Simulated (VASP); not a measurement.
# Be3CdO4 (P-6m2) in VASP: single point with PBE

Aim: the single point of Be3CdO4 with PBE.

Program: VASP 6.6.1. These are calculated values, not measurements. Logs are shortened: lines on timing, memory, paths and dates and some standing lists are left out, and cuts for length are marked.

### 1 The cell of the first run

It takes space group P-6m2 (No. 187, hexagonal). Conventional cell: a = 5.603 Å, b = 5.603 Å, c = 2.504 Å, α = 90.00°, β = 90.00°, γ = 120.00°. Be (site symmetry mm2) has 6 O at 1.91 to 2.14 Å and 4 Be at 2.50 to 2.60 Å within 2.6 Å. Within 3.0 Å of Cd (site symmetry -6m2) lie 6 O at 2.24 Å and 2 Cd at 2.50 Å and 6 Be at 2.80 Å. O (site symmetry -6m2) has 6 Be at 2.14 Å and 8 O at 2.50 to 2.81 Å within 2.9 Å. O (site symmetry mm2) has 4 Be at 1.91 Å and 2 Cd at 2.24 Å and 4 O at 2.38 to 2.50 Å within 2.6 Å.

The cell was generated, and may not be a known phase.

### 2 Single point, PBE

The input, INCAR:

```
PREC = Accurate
ENCUT = 600
EDIFF = 1E-6
ISMEAR = 0
SIGMA = 0.15
LREAL = False
LASPH = True
NELM = 120
ALGO = Normal
ISIF = 2
LWAVE = False
LCHARG = True
GGA = PE
LELF = True
LVHAR = True
NBANDS = 31
GGA_COMPAT = False
```

The input, KPOINTS:

```
regular mesh
0
Gamma
  3 3 3
```

The input, POSCAR:

```
Be3CdO4
1.0
    5.6030106602      0.0000000033      0.0000000000
   -2.8015053330      4.8523495677      0.0000000000
    0.0000000000      0.0000000000      2.5038848826
Be Cd O
3 1 4
Direct
    0.5120223452      0.4879776548      0.0000000000
    0.5120223452      0.0240446904      0.0000000000
    0.9759553096      0.4879776548      0.0000000000
    0.0000000000      0.0000000000      0.0000000000
    0.3333333333      0.6666666667      0.5000000000
    0.8084347653      0.1915652347      0.5000000000
    0.8084347653      0.6168695305      0.5000000000
    0.3831304695      0.1915652347      0.5000000000
```

Potentials or basis: VASP PAW PBE potentials, release 64 (Be, Cd, O).

Run with:

```
> cat potpaw_PBE.64/Be/POTCAR potpaw_PBE.64/Cd/POTCAR potpaw_PBE.64/O/POTCAR > POTCAR
> mpirun -np 1 vasp_std > vasp.out
```

OUTCAR:

```text
PREC = Accurate
   ENCUT = 600
   EDIFF = 1E-6
   ISMEAR = 0
   LREAL = False
   LASPH = True
   NELM = 120
   ISIF = 2
   GGA = PE

 ion  position               nearest neighbor table
   1  0.512  0.488  0.000-   8 1.91   8 1.91   7 1.91   7 1.91   5 2.14   5 2.14   4 2.80   4 2.80

   2  0.512  0.024  0.000-   8 1.91   8 1.91   6 1.91   6 1.91   5 2.14   5 2.14   4 2.80   4 2.80

   3  0.976  0.488  0.000-   7 1.91   7 1.91   6 1.91   6 1.91   5 2.14   5 2.14   4 2.80   4 2.80

   4  0.000  0.000  0.000-   6 2.24   6 2.24   7 2.24   7 2.24   8 2.24   8 2.24   1 2.80   1 2.80
                             3 2.80   3 2.80   2 2.80   2 2.80
   5  0.333  0.667  0.500-   2 2.14   2 2.14   3 2.14   3 2.14   1 2.14   1 2.14
   6  0.808  0.192  0.500-   3 1.91   3 1.91   2 1.91   2 1.91   4 2.24   4 2.24
   7  0.808  0.617  0.500-   3 1.91   3 1.91   1 1.91   1 1.91   4 2.24   4 2.24
   8  0.383  0.192  0.500-   2 1.91   2 1.91   1 1.91   1 1.91   4 2.24   4 2.24

  LATTYP: Found a hexagonal cell.
 ALAT       =     5.6030106602
 C/A-ratio  =     0.4468820487

  Lattice vectors:

 A1 = (   5.6030106602,   0.0000000033,   0.0000000000)
 A2 = (  -2.8015053330,   4.8523495677,   0.0000000000)
 A3 = (   0.0000000000,   0.0000000000,   2.5038848826)

Analysis of symmetry for initial positions (statically):
=====================================================================
 Subroutine PRICEL returns:
 Original cell was already a primitive cell.

 Routine SETGRP: Setting up the symmetry group for a
 hexagonal supercell.

 Subroutine GETGRP returns: Found 12 space group operations
 (whereof 12 operations were pure point group operations)
 out of a pool of 24 trial point group operations.

The static configuration has the point symmetry D_3h.

Analysis of symmetry for dynamics (positions and initial velocities):
=====================================================================
 Subroutine PRICEL returns:
 Original cell was already a primitive cell.

 Routine SETGRP: Setting up the symmetry group for a
 hexagonal supercell.

 Subroutine GETGRP returns: Found 12 space group operations
 (whereof 12 operations were pure point group operations)
 out of a pool of 24 trial point group operations.

The dynamic configuration has the point symmetry D_3h.

 Subroutine INISYM returns: Found 12 space group operations
 (whereof 12 operations are pure point group operations),
 and found     1 'primitive' translations

----------------------------------------------------------------------------------------

                                     Primitive cell

  volume of cell :      68.0750

  direct lattice vectors                    reciprocal lattice vectors
     5.603010660  0.000000003  0.000000000     0.178475477  0.103042865  0.000000000
    -2.801505333  4.852349568  0.000000000    -0.000000000  0.206085729  0.000000000
     0.000000000  0.000000000  2.503884883     0.000000000  0.000000000  0.399379383

  length of vectors
     5.603010660  5.603010660  2.503884883     0.206085729  0.206085729  0.399379383

  position of ions in fractional coordinates (direct lattice)
     0.512022345  0.487977655  0.000000000
     0.512022345  0.024044690  0.000000000
     0.975955310  0.487977655  0.000000000
     0.000000000  0.000000000  0.000000000
     0.333333333  0.666666667  0.500000000
     0.808434765  0.191565235  0.500000000
     0.808434765  0.616869530  0.500000000
     0.383130470  0.191565235  0.500000000

  ion indices of the primitive-cell ions
   primitive index   ion index
                 1           1
                 2           2
                 3           3
                 4           4
                 5           5
                 6           6
                 7           7
                 8           8

----------------------------------------------------------------------------------------

 KPOINTS: regular mesh

Automatic generation of k-mesh.
 Grid dimensions read from file:
 generate k-points for:    3    3    3

 Generating k-lattice:

  Cartesian coordinates                     Fractional coordinates (reciprocal lattice)
     0.059491826  0.034347622  0.000000000     0.333333333  0.000000000  0.000000000
    -0.000000000  0.068695243  0.000000000    -0.000000000  0.333333333  0.000000000
     0.000000000  0.000000000  0.133126461     0.000000000  0.000000000  0.333333333

  Length of vectors
     0.068695243  0.068695243  0.133126461

  Shift w.r.t. Gamma in fractional coordinates (k-lattice)
     0.000000000  0.000000000  0.000000000

 Subroutine IBZKPT returns following result:
 ===========================================

 Found      6 irreducible k-points:

 Following reciprocal coordinates:
            Coordinates               Weight
  0.000000  0.000000  0.000000      1.000000
  0.333333 -0.000000  0.000000      6.000000
  0.333333  0.333333  0.000000      2.000000
  0.000000  0.000000  0.333333      2.000000
  0.333333 -0.000000  0.333333     12.000000
  0.333333  0.333333  0.333333      4.000000
   k-points           NKPTS =      6   k-points in BZ     NKDIM =      6   number of bands    NBANDS=     31
   number of dos      NEDOS =    301   number of ions     NIONS =      8
   total plane-waves  NPLWV =  46080
   dimension x,y,z NGX =    48 NGY =   48 NGZ =   20
   dimension x,y,z NGXF=    96 NGYF=   96 NGZF=   40
   ions per type =               3   1   4
   NGX,Y,Z   is equivalent  to a cutoff of  14.24, 14.24, 13.28 a.u.
   NGXF,Y,Z  is equivalent  to a cutoff of  28.48, 28.48, 26.56 a.u.
 SYSTEM =  unknown system
   PREC   = accura    normal or accurate (medium, high low for compatibility)
   ISTART =      0    job   : 0-new  1-cont  2-samecut
   ICHARG =      2    charge: 1-file 2-atom 10-const
   ISPIN  =      1    spin polarized calculation?
   LNONCOLLINEAR =      F non collinear calculations
   LSORBIT =      F    spin-orbit coupling
   LASPH  =      T    aspherical Exc in radial PAW
   ENCUT  =  600.0 eV  44.10 Ry    6.64 a.u.  11.19 11.19  5.00*2*pi/ulx,y,z
   NELM   =    120;   NELMIN=  2; NELMDL= -5     # of ELM steps
   EDIFF  = 0.1E-05   stopping-criterion for ELM
   LREAL  =      F    real-space projection
   EDIFFG = 0.1E-04   stopping-criterion for IOM
   NSW    =      0    number of steps for IOM
   IBRION =     -1    ionic relax: 0-MD 1-quasi-New 2-CG
   NFREE  =      0    steps in history (QN), initial steepest desc. (CG)
   ISIF   =      2    stress and relaxation
   ISYM   =      2    0-nonsym 1-usesym 2-fastsym
   POTIM  = 0.5000    time-step for ionic-motion
   TEBEG  =    0.0;   TEEND  =   0.0 temperature during run
   PSTRESS=    0.0 pullay stress
   NELECT =      42.0000    total number of electrons
   NUPDOWN=      -1.0000    fix difference up-down
   EMIN   =  10.00;   EMAX   =-10.00  energy-range for DOS
   EFERMI =   0.00;   METHOD = LEGACY
   ISMEAR =     0;   SIGMA  =   0.15  broadening in eV -4-tet -1-fermi 0-gaus
   EFERMI_NEDOS =   21; number of points for ismear=-14 and -15
   IALGO  =     38    algorithm
   IMIX   =      4    mixing-type and parameters
     AMIX     =   0.40;   BMIX     =  1.00
     AMIX_MAG =   1.60;   BMIX_MAG =  1.00
  volume/ion in A,a.u.               =       8.51        57.42
  Fermi-wavevector in a.u.,A,eV,Ry     =   1.393676  2.633667 26.427060  1.942334
  Thomas-Fermi vector in A             =   2.517299
   LORBIT       =      0    0 simple, 1 ext, 2 COOP (PROOUT), +10 PAW based schemes
   GGA     = PE    functional components
   LHFCALC =     F    Hartree Fock is set to
   AEXX    =    0.0000 exact exchange contribution
   IVDW    =     0    specifies the selected vdW correction
   LEPSILON=     F    determine dielectric tensor
   LRPA    =     F    only Hartree local field effects (RPA)
 non-spin polarized calculation
 Gauss-broadening in eV      SIGMA  =   0.15
  energy-cutoff  :      600.00
  volume of cell :       68.08
 maximum number of plane-waves:      2308
 NGX is ok and might be reduce to    48

 number of electron      42.0000004 magnetization

 Free energy of the ion-electron system (eV)
  ---------------------------------------------------
  ext. energy  EPLUGINS =         0.00000000
  ---------------------------------------------------
  free energy    TOTEN  =       -41.80287263 eV

  energy without entropy =      -41.80286532  energy(sigma->0) =      -41.80286898

 E-fermi :   5.7641     XC(G=0): -11.5584

 val. band max:        5.3471125698   @ k =   0.0000   0.0000   0.0000
 cond. band min:       6.1555168274   @ k =   0.0000   0.0000   0.0000
 fundamental gap:      0.8084042577
 Fermi energy:         5.7641247381

 k-point     1 :       0.0000    0.0000    0.0000
  band No.  band energies     occupation
      1     -15.1161      2.00000
      2     -13.6575      2.00000
      3     -13.6575      2.00000
      4     -12.1678      2.00000
      5      -5.3477      2.00000
      6      -3.5842      2.00000
[... 23 lines left out ...]
     30      17.6253      0.00000
     31      17.6257      0.00000

 k-point     2 :       0.3333   -0.0000    0.0000
  band No.  band energies     occupation
      1     -14.9415      2.00000
      2     -13.8818      2.00000
      3     -13.6630      2.00000
      4     -12.2299      2.00000
      5      -5.2495      2.00000
      6      -3.7081      2.00000
[... 23 lines left out ...]
     30      16.4689      0.00000
     31      17.4036      0.00000

 k-point     3 :       0.3333    0.3333    0.0000
  band No.  band energies     occupation
      1     -14.8269      2.00000
      2     -13.9731      2.00000
      3     -13.7203      2.00000
      4     -12.2537      2.00000
      5      -5.2031      2.00000
      6      -3.6985      2.00000
[... 23 lines left out ...]
     30      15.6116      0.00000
     31      17.3775      0.00000

 k-point     4 :       0.0000    0.0000    0.3333
  band No.  band energies     occupation
      1     -14.0873      2.00000
      2     -12.8277      2.00000
      3     -12.8277      2.00000
      4     -11.2709      2.00000
      5      -4.0114      2.00000
      6      -4.0114      2.00000
[... 23 lines left out ...]
     30      15.0797      0.00000
     31      16.5630      0.00000

 k-point     5 :       0.3333   -0.0000    0.3333
  band No.  band energies     occupation
      1     -13.9934      2.00000
      2     -12.9254      2.00000
      3     -12.8366      2.00000
      4     -11.3289      2.00000
      5      -4.1389      2.00000
      6      -3.9068      2.00000
[... 23 lines left out ...]
     30      14.8701      0.00000
     31      15.7240      0.00000

 k-point     6 :       0.3333    0.3333    0.3333
  band No.  band energies     occupation
      1     -13.9399      2.00000
      2     -12.9306      2.00000
      3     -12.8947      2.00000
      4     -11.3535      2.00000
      5      -4.2193      2.00000
      6      -3.8417      2.00000
[... 23 lines left out ...]
     30      15.3478      0.00000
     31      15.8141      0.00000

------------------------ aborting loop because EDIFF is reached ----------------------------------------

  FORCE on cell =-STRESS in cart. coord.  units (eV):
  Direction    XX          YY          ZZ          XY          YZ          ZX
  --------------------------------------------------------------------------------------
  -------------------------------------------------------------------------------------
  Total        0.4946129      0.4946129      0.6337114     -0.0000000      0.0000000      0.0000000
  in kB       11.6409417     11.6409417     14.9146889     -0.0000000      0.0000000      0.0000000
  external PRESSURE =      12.7321908 kB  Pullay stress =       0.0000000 kB

 VOLUME and BASIS-vectors are now :
 -----------------------------------------------------------------------------
  energy-cutoff  :      600.00
  volume of cell :       68.08
      direct lattice vectors                 reciprocal lattice vectors
     5.603010660  0.000000003  0.000000000     0.178475477  0.103042865  0.000000000
    -2.801505333  4.852349568  0.000000000    -0.000000000  0.206085729  0.000000000
     0.000000000  0.000000000  2.503884883     0.000000000  0.000000000  0.399379383

 POSITION                                       TOTAL-FORCE (eV/Angst)
 -----------------------------------------------------------------------------------
      1.50179      2.36784      0.00000        -0.009044      0.005221      0.000000
      2.80151      0.11667      0.00000         0.000000     -0.010443      0.000000
      4.10122      2.36784      0.00000         0.009044      0.005221      0.000000
      0.00000      0.00000      0.00000        -0.000000     -0.000000      0.000000
     -0.00000      3.23490      1.25194        -0.000000     -0.000000      0.000000
      3.99300      0.92954      1.25194        -0.113768      0.065684      0.000000
      2.80151      2.99327      1.25194         0.000000     -0.131368     -0.000000
      1.61001      0.92954      1.25194         0.113768      0.065684      0.000000
 -----------------------------------------------------------------------------------
    total drift:                                0.000000     -0.000000     -0.000000

  FREE ENERGIE OF THE ION-ELECTRON SYSTEM (eV)
  ---------------------------------------------------
  free  energy   TOTEN  =       -41.8028726315 eV

  energy  without entropy=      -41.8028653190  energy(sigma->0) =      -41.80286898
```

Run time: 19 s. Hardware: 1 thread of Intel Xeon 8481C, shared host; peak memory 0.21 GiB.

Results:

- Free energy: -41.8029 eV
- Pressure: 1.3 GPa
- Largest force: 0.131 eV/Å
- Band gap on the k mesh: 0.81 eV

Forces in eV/Å, atoms in the order of the input:
```
Be  -0.009  0.005  0.000
Be   0.000 -0.010  0.000
Be   0.009  0.005  0.000
Cd   0.000  0.000  0.000
O    0.000  0.000  0.000
O   -0.114  0.066  0.000
O    0.000 -0.131  0.000
O    0.114  0.066  0.000
```

Caveat: the k points lie up to 0.84 Å⁻¹ apart, too coarse for converged energies, forces and pressures.
